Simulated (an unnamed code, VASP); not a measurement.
# CsSnI3 in VASP and in the unnamed code

```
Cs Sn I
1.0
     6.17719    0.00000    0.00000
     0.00000    6.17719    0.00000
     0.00000    0.00000    6.17719
Cs Sn I
1 1 3
Direct
  0.00000 0.00000 0.00000
  0.50000 0.50000 0.50000
  0.00000 0.50000 0.50000
  0.50000 0.00000 0.50000
  0.50000 0.50000 0.00000
```

Alike in both runs: functional PBE; dispersion D3(BJ); k mesh 6 × 6 × 6; occupations gaussian, width 0.02 eV; no spin polarisation.

The unnamed code relaxed the structure, and its values are those at the end. VASP's run is a single point on that final structure, the one shown.

```csv
,VASP,unnamed code
version,VASP 6.6.1,unnamed code
potentials or method,"VASP PAW PBE potentials, release 64 (Cs_sv, Sn_d, I)","scalar-relativistic, plane waves, PAW"
plane-wave cutoff (eV),520,420
valence electrons in the cell,44,74
```

```csv
,VASP,unnamed code,unnamed code less VASP
gap on the k mesh at the Fermi level (eV),0.25,0.25,+0.006
least direct gap on the mesh (eV),0.25,0.25,+0.006
pressure (GPa),0.0,0.0,0.00
```

VASP's potentials hold 44 valence electrons a cell and the unnamed code's 74, so a difference there can come from the potentials and not from the codes.

Neither program's run includes spin-orbit coupling.

Run times:

- unnamed code: 32 s of wall time on 2 threads of an Arm Neoverse V1, started by `dft run input.yaml --threads 2 --pin off --max-ram 5120MiB --backend cpu --events-out ev --progress --plain --runs-dir out`.

Each run was timed once on a shared host, so it is rough. The unnamed code's time covers its whole relaxation, of 4 steps. The unnamed code was a development build. These times show the scale of the cost.
